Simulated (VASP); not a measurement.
# Ga6GeTe (Pm-3) in VASP: single point with PBE

Aim: the single point of Ga6GeTe with PBE.

Program: VASP 6.6.1. These are calculated values, not measurements. Logs are shortened: lines on timing, memory, paths and dates and some standing lists are left out, and cuts for length are marked.

## (1) The cell of the first run

It takes space group Pm-3 (No. 200, cubic). The conventional cell has a = 5.614 Å, b = 5.614 Å, c = 5.614 Å, α = 90.00°, β = 90.00°, γ = 90.00°. Ga (site symmetry mm2) has 10 Ga at 2.79 to 3.44 Å and 2 Te at 3.13 Å and 2 Ge at 3.14 Å within 3.7 Å. Ge (site symmetry m-3) has 12 Ga at 3.14 Å within 4.1 Å. Te (site symmetry m-3) has 12 Ga at 3.13 Å within 4.1 Å.

The cell was generated, and may not be a known phase.

## (2) Single point, PBE

File INCAR:

```
  ALGO = Normal
  EDIFF = 1E-6
  ENCUT = 500
  GGA = PE
  GGA_COMPAT = False
  ISIF = 2
  ISMEAR = 0
  LASPH = True
  LCHARG = False
  LREAL = False
  LWAVE = False
  NBANDS = 59
  NELM = 120
  PREC = Accurate
  SIGMA = 0.2
```

File KPOINTS:

```
k-points
0
Gamma
  3 3 3
```

File POSCAR:

```
Ga6GeTe
1.0
    5.6140797611      0.0000000000      0.0000000000
    0.0000000000      5.6140797611      0.0000000000
    0.0000000000      0.0000000000      5.6140797611
Ga Ge Te
6 1 1
Direct
    0.2485219419      0.0000000000      0.5000000000
    0.7514780581      0.0000000000      0.5000000000
    0.5000000000      0.2485219419      0.0000000000
    0.5000000000      0.7514780581      0.0000000000
    0.0000000000      0.5000000000      0.2485219419
    0.0000000000      0.5000000000      0.7514780581
    0.5000000000      0.5000000000      0.5000000000
    0.0000000000      0.0000000000      0.0000000000
```

Potentials or basis: VASP PAW PBE potentials, release 64 (Ga_d, Ge_d, Te).

Command:

```sh
> cat potpaw_PBE.64/Ga_d/POTCAR potpaw_PBE.64/Ge_d/POTCAR potpaw_PBE.64/Te/POTCAR > POTCAR
> mpirun -np 1 vasp_std > vasp.out
```

OUTCAR:

```text
EDIFF = 1E-6
   ENCUT = 500
   GGA = PE
   ISIF = 2
   ISMEAR = 0
   LASPH = True
   LREAL = False
   NELM = 120
   PREC = Accurate

 ion  position               nearest neighbor table
   1  0.249  0.000  0.500-   2 2.79   2 2.82   8 3.13   8 3.13
   2  0.751  0.000  0.500-   1 2.79   1 2.82   8 3.13   8 3.13
   3  0.500  0.249  0.000-   4 2.79   4 2.82   8 3.13   8 3.13
   4  0.500  0.751  0.000-   3 2.79   3 2.82   8 3.13   8 3.13
   5  0.000  0.500  0.249-   6 2.79   6 2.82   8 3.13   8 3.13
   6  0.000  0.500  0.751-   5 2.79   5 2.82   8 3.13   8 3.13
   7  0.500  0.500  0.500-
   8  0.000  0.000  0.000-   1 3.13   2 3.13   3 3.13   4 3.13   5 3.13   6 3.13   1 3.13   2 3.13
                             5 3.13   6 3.13   3 3.13   4 3.13

  LATTYP: Found a simple cubic cell.
 ALAT       =     5.6140797611

  Lattice vectors:

 A1 = (   5.6140797611,   0.0000000000,   0.0000000000)
 A2 = (   0.0000000000,   5.6140797611,   0.0000000000)
 A3 = (   0.0000000000,   0.0000000000,   5.6140797611)

Analysis of symmetry for initial positions (statically):
=====================================================================
 Subroutine PRICEL returns:
 Original cell was already a primitive cell.

 Routine SETGRP: Setting up the symmetry group for a
 simple cubic supercell.

 Subroutine GETGRP returns: Found 24 space group operations
 (whereof 24 operations were pure point group operations)
 out of a pool of 48 trial point group operations.

The static configuration has the point symmetry T_h .

Analysis of symmetry for dynamics (positions and initial velocities):
=====================================================================
 Subroutine PRICEL returns:
 Original cell was already a primitive cell.

 Routine SETGRP: Setting up the symmetry group for a
 simple cubic supercell.

 Subroutine GETGRP returns: Found 24 space group operations
 (whereof 24 operations were pure point group operations)
 out of a pool of 48 trial point group operations.

The dynamic configuration has the point symmetry T_h .

 Subroutine INISYM returns: Found 24 space group operations
 (whereof 24 operations are pure point group operations),
 and found     1 'primitive' translations

----------------------------------------------------------------------------------------

                                     Primitive cell

  volume of cell :     176.9440

  direct lattice vectors                    reciprocal lattice vectors
     5.614079761  0.000000000  0.000000000     0.178123583  0.000000000  0.000000000
     0.000000000  5.614079761  0.000000000     0.000000000  0.178123583  0.000000000
     0.000000000  0.000000000  5.614079761     0.000000000  0.000000000  0.178123583

  length of vectors
     5.614079761  5.614079761  5.614079761     0.178123583  0.178123583  0.178123583

  position of ions in fractional coordinates (direct lattice)
     0.248521942  0.000000000  0.500000000
     0.751478058  0.000000000  0.500000000
     0.500000000  0.248521942  0.000000000
     0.500000000  0.751478058  0.000000000
     0.000000000  0.500000000  0.248521942
     0.000000000  0.500000000  0.751478058
     0.500000000  0.500000000  0.500000000
     0.000000000  0.000000000  0.000000000

  ion indices of the primitive-cell ions
   primitive index   ion index
                 1           1
                 2           2
                 3           3
                 4           4
                 5           5
                 6           6
                 7           7
                 8           8

----------------------------------------------------------------------------------------

 KPOINTS: k-points

Automatic generation of k-mesh.
 Grid dimensions read from file:
 generate k-points for:    3    3    3

 Generating k-lattice:

  Cartesian coordinates                     Fractional coordinates (reciprocal lattice)
     0.059374528  0.000000000  0.000000000     0.333333333  0.000000000  0.000000000
     0.000000000  0.059374528  0.000000000     0.000000000  0.333333333  0.000000000
     0.000000000  0.000000000  0.059374528     0.000000000  0.000000000  0.333333333

  Length of vectors
     0.059374528  0.059374528  0.059374528

  Shift w.r.t. Gamma in fractional coordinates (k-lattice)
     0.000000000  0.000000000  0.000000000

 Subroutine IBZKPT returns following result:
 ===========================================

 Found      4 irreducible k-points:

 Following reciprocal coordinates:
            Coordinates               Weight
  0.000000  0.000000  0.000000      1.000000
  0.333333  0.000000  0.000000      6.000000
  0.333333  0.333333  0.000000     12.000000
  0.333333  0.333333  0.333333      8.000000
   k-points           NKPTS =      4   k-points in BZ     NKDIM =      4   number of bands    NBANDS=     59
   number of dos      NEDOS =    301   number of ions     NIONS =      8
   total plane-waves  NPLWV =  74088
   dimension x,y,z NGX =    42 NGY =   42 NGZ =   42
   dimension x,y,z NGXF=    84 NGYF=   84 NGZF=   84
   ions per type =               6   1   1
   NGX,Y,Z   is equivalent  to a cutoff of  12.44, 12.44, 12.44 a.u.
   NGXF,Y,Z  is equivalent  to a cutoff of  24.87, 24.87, 24.87 a.u.
 SYSTEM =  unknown system
   PREC   = accura    normal or accurate (medium, high low for compatibility)
   ISTART =      0    job   : 0-new  1-cont  2-samecut
   ICHARG =      2    charge: 1-file 2-atom 10-const
   ISPIN  =      1    spin polarized calculation?
   LNONCOLLINEAR =      F non collinear calculations
   LSORBIT =      F    spin-orbit coupling
   LASPH  =      T    aspherical Exc in radial PAW
   ENCUT  =  500.0 eV  36.75 Ry    6.06 a.u.  10.24 10.24 10.24*2*pi/ulx,y,z
   NELM   =    120;   NELMIN=  2; NELMDL= -5     # of ELM steps
   EDIFF  = 0.1E-05   stopping-criterion for ELM
   LREAL  =      F    real-space projection
   EDIFFG = 0.1E-04   stopping-criterion for IOM
   NSW    =      0    number of steps for IOM
   IBRION =     -1    ionic relax: 0-MD 1-quasi-New 2-CG
   NFREE  =      0    steps in history (QN), initial steepest desc. (CG)
   ISIF   =      2    stress and relaxation
   ISYM   =      2    0-nonsym 1-usesym 2-fastsym
   POTIM  = 0.5000    time-step for ionic-motion
   TEBEG  =    0.0;   TEEND  =   0.0 temperature during run
   PSTRESS=    0.0 pullay stress
   NELECT =      98.0000    total number of electrons
   NUPDOWN=      -1.0000    fix difference up-down
   EMIN   =  10.00;   EMAX   =-10.00  energy-range for DOS
   EFERMI =   0.00;   METHOD = LEGACY
   ISMEAR =     0;   SIGMA  =   0.20  broadening in eV -4-tet -1-fermi 0-gaus
   EFERMI_NEDOS =   21; number of points for ismear=-14 and -15
   IALGO  =     38    algorithm
   IMIX   =      4    mixing-type and parameters
     AMIX     =   0.40;   BMIX     =  1.00
     AMIX_MAG =   1.60;   BMIX_MAG =  1.00
  volume/ion in A,a.u.               =      22.12       149.26
  Fermi-wavevector in a.u.,A,eV,Ry     =   1.344430  2.540605 24.592431  1.807493
  Thomas-Fermi vector in A             =   2.472424
   LORBIT       =      0    0 simple, 1 ext, 2 COOP (PROOUT), +10 PAW based schemes
   GGA     = PE    functional components
   LHFCALC =     F    Hartree Fock is set to
   AEXX    =    0.0000 exact exchange contribution
   IVDW    =     0    specifies the selected vdW correction
   LEPSILON=     F    determine dielectric tensor
   LRPA    =     F    only Hartree local field effects (RPA)
 non-spin polarized calculation
 Gauss-broadening in eV      SIGMA  =   0.20
  energy-cutoff  :      500.00
  volume of cell :      176.94
 maximum number of plane-waves:      4500
 NGX is ok and might be reduce to    42

 number of electron      97.9999981 magnetization

 Free energy of the ion-electron system (eV)
  ---------------------------------------------------
  ext. energy  EPLUGINS =         0.00000000
  ---------------------------------------------------
  free energy    TOTEN  =       -24.19129800 eV

  energy without entropy =      -24.08044295  energy(sigma->0) =      -24.13587047

 E-fermi :   5.2172     XC(G=0): -10.3953

 val. band max:        4.8200886662   @ k =   0.3333   0.3333   0.3333
 cond. band min:       5.2848575344   @ k =   0.3333   0.3333   0.0000
 fundamental gap:      0.4647688682
 Fermi energy:         5.2172426589

 k-point     1 :       0.0000    0.0000    0.0000
  band No.  band energies     occupation
      1     -19.3903      2.00000
      2     -19.3903      2.00000
      3     -19.3888      2.00000
      4     -19.3888      2.00000
      5     -19.3888      2.00000
      6      -9.6795      2.00000
[... 51 lines left out ...]
     58       8.6009      0.00000
     59       9.5390      0.00000

 k-point     2 :       0.3333    0.0000    0.0000
  band No.  band energies     occupation
      1     -19.3903      2.00000
      2     -19.3902      2.00000
      3     -19.3889      2.00000
      4     -19.3888      2.00000
      5     -19.3888      2.00000
      6      -9.6756      2.00000
[... 51 lines left out ...]
     58       8.9182      0.00000
     59       8.9651      0.00000

 k-point     3 :       0.3333    0.3333    0.0000
  band No.  band energies     occupation
      1     -19.3902      2.00000
      2     -19.3901      2.00000
      3     -19.3889      2.00000
      4     -19.3889      2.00000
      5     -19.3888      2.00000
      6      -9.6733      2.00000
[... 51 lines left out ...]
     58       9.1605      0.00000
     59       9.4426      0.00000

 k-point     4 :       0.3333    0.3333    0.3333
  band No.  band energies     occupation
      1     -19.3901      2.00000
      2     -19.3901      2.00000
      3     -19.3889      2.00000
      4     -19.3889      2.00000
      5     -19.3889      2.00000
      6      -9.5978      2.00000
[... 51 lines left out ...]
     58       9.0087      0.00000
     59       9.4786      0.00000

------------------------ aborting loop because EDIFF is reached ----------------------------------------

  FORCE on cell =-STRESS in cart. coord.  units (eV):
  Direction    XX          YY          ZZ          XY          YZ          ZX
  --------------------------------------------------------------------------------------
  -------------------------------------------------------------------------------------
  Total       -0.2202882     -0.2202882     -0.2202882      0.0000000      0.0000000     -0.0000000
  in kB       -1.9946475     -1.9946475     -1.9946475      0.0000000      0.0000000     -0.0000000
  external PRESSURE =      -1.9946475 kB  Pullay stress =       0.0000000 kB

 VOLUME and BASIS-vectors are now :
 -----------------------------------------------------------------------------
  energy-cutoff  :      500.00
  volume of cell :      176.94
      direct lattice vectors                 reciprocal lattice vectors
     5.614079761  0.000000000  0.000000000     0.178123583  0.000000000  0.000000000
     0.000000000  5.614079761  0.000000000     0.000000000  0.178123583  0.000000000
     0.000000000  0.000000000  5.614079761     0.000000000  0.000000000  0.178123583

 POSITION                                       TOTAL-FORCE (eV/Angst)
 -----------------------------------------------------------------------------------
      1.39522      0.00000      2.80704         0.038940      0.000000     -0.000000
      4.21886      0.00000      2.80704        -0.038940      0.000000     -0.000000
      2.80704      1.39522      0.00000        -0.000000      0.038940     -0.000000
      2.80704      4.21886      0.00000        -0.000000     -0.038940     -0.000000
      0.00000      2.80704      1.39522        -0.000000      0.000000      0.038940
      0.00000      2.80704      4.21886        -0.000000      0.000000     -0.038940
      2.80704      2.80704      2.80704        -0.000000      0.000000     -0.000000
      0.00000      0.00000      0.00000        -0.000000      0.000000     -0.000000
 -----------------------------------------------------------------------------------
    total drift:                                0.000000     -0.000000     -0.000000

  FREE ENERGIE OF THE ION-ELECTRON SYSTEM (eV)
  ---------------------------------------------------
  free  energy   TOTEN  =       -24.1912980025 eV

  energy  without entropy=      -24.0804429472  energy(sigma->0) =      -24.13587047
```

It took 40 s on 1 thread of Intel Xeon (Emerald Rapids), shared host; peak memory 0.26 GiB.

What came out:

- Free energy: -24.1913 eV
- Pressure: -0.2 GPa
- Largest force: 0.039 eV/Å
- Band gap on the k mesh: zero (bands 49 and 50 overlap by 0.88 eV)

Forces on the atoms (eV/Å):
```
Ga   0.039  0.000  0.000
Ga  -0.039  0.000  0.000
Ga   0.000  0.039  0.000
Ga   0.000 -0.039  0.000
Ga   0.000  0.000  0.039
Ga   0.000  0.000 -0.039
Ge   0.000  0.000  0.000
Te   0.000  0.000  0.000
```

Caveat: the k points lie up to 0.37 Å⁻¹ apart, too coarse for converged energies and pressures of a metal; spin-orbit coupling is left out, which moves the levels of the heavy elements.

The gap in the log of VASP goes by the Fermi energy; the results here count the filled bands.